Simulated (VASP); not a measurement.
RaSi2: relaxation of shape and atoms at fixed volume with PBE

Crystal: RaSi2.

```
CELL_PARAMETERS angstrom
4.13305 0.00000 0.00000
-2.06652 3.57932 0.00000
0.00000 0.00000 5.50701
ATOMIC_POSITIONS crystal
Ra 0.00000 0.00000 0.00000
Si 0.33333 0.66667 0.44305
Si 0.66667 0.33333 0.55695
```

```yaml
Program: VASP 6.6.1
Task: relaxation of shape and atoms at fixed volume
Functional: PBE
Potentials_or_basis: VASP PAW PBE potentials, release 64 (Ra_sv, Si)
Cutoff: 600 eV
k_mesh: 10 × 10 × 6
Occupations: gaussian, width 0.05 eV
Spin: no spin polarisation
Dipole_correction: no
Further_INCAR_settings: ALGO = Normal; EDIFF = 1e-06; IBRION = 2; EDIFFG = -0.01; NSW = 60; ISIF = 4
```

```
Energy gained by relaxing : 2.4 meV/atom
Ionic steps               : 10
Pressure after relaxing   : 0.1 GPa
Band gap on the k mesh    : zero (bands 9 and 10 overlap by 0.78 eV)
```

Step by step:
| step | energy change (eV) | largest force (eV/Å) | pressure (GPa) | volume (Å³) |
| --- | --- | --- | --- | --- |
| 1 | 0.0000 | 0.0655 | -0.21 | 81.47 |
| 2 | -0.0024 | 0.0751 | -0.17 | 81.47 |
| 3 | -0.0041 | 0.0954 | -0.04 | 81.47 |
| 4 | -0.0053 | 0.0740 | -0.07 | 81.47 |
| 5 | -0.0069 | 0.0269 | 0.00 | 81.47 |
| 6 | -0.0036 | 0.1525 | 0.24 | 81.47 |
| 7 | -0.0070 | 0.0138 | 0.07 | 81.47 |
| 8 | -0.0071 | 0.0006 | 0.19 | 81.47 |
| 9 | -0.0071 | 0.0035 | 0.12 | 81.47 |
| 10 | -0.0071 | 0.0007 | 0.07 | 81.47 |

Final structure:
```
CELL_PARAMETERS angstrom
4.09914 0.00000 0.00000
-2.04957 3.54996 0.00000
0.00000 0.00000 5.59847
ATOMIC_POSITIONS crystal
Ra 0.00000 0.00000 0.00000
Si 0.33333 0.66667 0.43571
Si 0.66667 0.33333 0.56429
```

Levels at points of the mesh, in eV from the Fermi level:
| k point | band 6 | band 7 | band 8 | band 9 | band 10 | band 11 | band 12 | band 13 |
| --- | --- | --- | --- | --- | --- | --- | --- | --- |
| (0.00, 0.00, 0.00) | -2.88 | -1.67 | -1.67 | -1.54 | 0.18 | 1.97 | 1.97 | 3.44 |
| (0.50, 0.00, 0.00) | -7.41 | -3.16 | -2.67 | -0.61 | -0.21 | 0.89 | 2.38 | 4.27 |
| (0.00, 0.00, 0.50) | -4.92 | -1.53 | -1.53 | 0.10 | 1.02 | 1.15 | 1.15 | 1.65 |
| (0.50, 0.00, 0.50) | -6.80 | -3.00 | -2.18 | -1.63 | 0.57 | 2.14 | 2.21 | 4.35 |

It took 5.3 min on 1 thread of Intel(R) Xeon(R) Platinum 8488C (Sapphire Rapids), on a shared host, peak memory 0.33 GiB.

Caveat: spin-orbit coupling is left out, which moves the levels of the heavy elements.
